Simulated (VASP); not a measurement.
Set up this calculation in VASP 6.6.1, as the native input.

- Task: single point
- Functional: LDA
- Potentials or basis: VASP PAW LDA potentials, release 64 (W_sv, S)
- Cutoff: 500 eV
- k mesh: 6 × 6 × 6
- Occupations: gaussian, width 0.05 eV
- Spin: collinear spin
- Starting moments: [1.8, -0.08, -0.08] μB
- Fixed moment: 2.2 μB
- Hubbard terms: W d U = 7.0 eV, J = 0.5 eV
- Dipole correction: no
- LDAUTYPE: 1
- Hund's J: 0.5
- Further INCAR settings: ALGO = Normal; EDIFF = 1e-06; NBANDS = 24

The structure of WS2 lies in POSCAR:

```
WS2
1.0
    0.0000000000      3.0079352200      3.0079352200
    3.0079352200      0.0000000000      3.0079352200
    3.0079352200      3.0079352200      0.0000000000
W S
1 2
Direct
    0.0000000000      0.0000000000      0.0000000000
    0.2500000000      0.2500000000      0.2500000000
    0.7500000000      0.7500000000      0.7500000000
```

One way to write it, as run:

INCAR

```
ALGO     = Normal         # electronic algorithm
EDIFF    = 1E-6           # SCF threshold, eV
ENCUT    = 500            # plane-wave cutoff, eV
GGA      = CA             # functional
GGA_COMPAT= F            
ISIF     = 2              # what is computed and relaxed
ISMEAR   = 0              # smearing method
ISPIN    = 2              # spin polarisation
LASPH    = T              # aspherical terms in the spheres
LCHARG   = T              # write CHGCAR
LDAU     = T              # DFT+U
LDAUJ    = 0.5 0        
LDAUL    = 2 -1           # shell
LDAUPRINT= 1            
LDAUTYPE = 1            
LDAUU    = 7 0            # U, eV
LELF     = T              # ELF
LMAXMIX  = 4              # l up to which the mixer works
LORBIT   = 11             # projections on sites
LREAL    = F              # projectors in reciprocal space
LVHAR    = T            
LWAVE    = F              # write WAVECAR
MAGMOM   = 1.8 -0.08 -0.08 # initial moments
NBANDS   = 24             # bands
NELM     = 200            # most SCF steps
NUPDOWN  = 2.2            # fixed moment
PREC     = Accurate       # precision mode
SIGMA    = 0.05           # smearing width, eV
```

KPOINTS

```
k-points
0
Gamma
  6 6 6
```

Potentials or basis: VASP PAW LDA potentials, release 64 (W_sv, S).

Run with:

```console
$ cat potpaw_LDA.64/W_sv/POTCAR potpaw_LDA.64/S/POTCAR > POTCAR
$ mpirun -np 1 vasp_std > vasp.out
```

It gave:

```
Pressure                                              : -2.8 GPa
Net moment                                            : 2.20 μB per cell
Site moments                                          : W +1.82; S -0.02 μB
Valence electrons inside the program's atomic spheres : W 11.63; S 3.73
```

Caveat: the total moment is fixed, so each spin has its own Fermi level and the state may be an excited one.

Wall time 31 s on 1 thread of Intel Xeon 8481C, on a shared host, peak memory 0.17 GiB.
